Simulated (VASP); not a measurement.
Input of a VASP 6.6.1 run:

INCAR

```
SYSTEM = TePb
ALGO = Normal
EDIFF = 1E-7
ENCUT = 520
GGA = PE
ISIF = 2
ISMEAR = -1
LASPH = .True.
LCHARG = .False.
LREAL = .False.
LWAVE = .False.
NBANDS = 17
NELM = 60
PREC = Accurate
SIGMA = 0.02
```

The input KPOINTS:

```
k-points
0
Gamma
  6 6 6
  0 0 0
```

File POSCAR:

```
TePb
1.0
    0.0000000000      3.2850000000      3.2850000000
    3.2850000000      0.0000000000      3.2850000000
    3.2850000000      3.2850000000      0.0000000000
Pb Te
1 1
Direct
    0.0000000000      0.0000000000      0.0000000000
    0.5000000000      0.5000000000      0.5000000000
```

Potentials or basis: VASP PAW PBE potentials, release 64 (Pb_d, Te).

The run is started by

```bash
$ cat potpaw_PBE.64/Pb_d/POTCAR potpaw_PBE.64/Te/POTCAR > POTCAR
$ mpirun -np 1 vasp_std > vasp.out
```

Task: What does it give for the band gap on the k mesh?

Result: 0.83 eV.

Task: Predict the pressure.

Result: 0.0 GPa.

Caveat: spin-orbit coupling is left out, which moves the levels of the heavy elements. A k mesh can miss the band edges.

The PBE single point behind this (2 atoms in its input) took 20 s on one MPI rank of Intel Xeon Platinum 8488C (Sapphire Rapids). The host was shared with other jobs, which can slow a run.
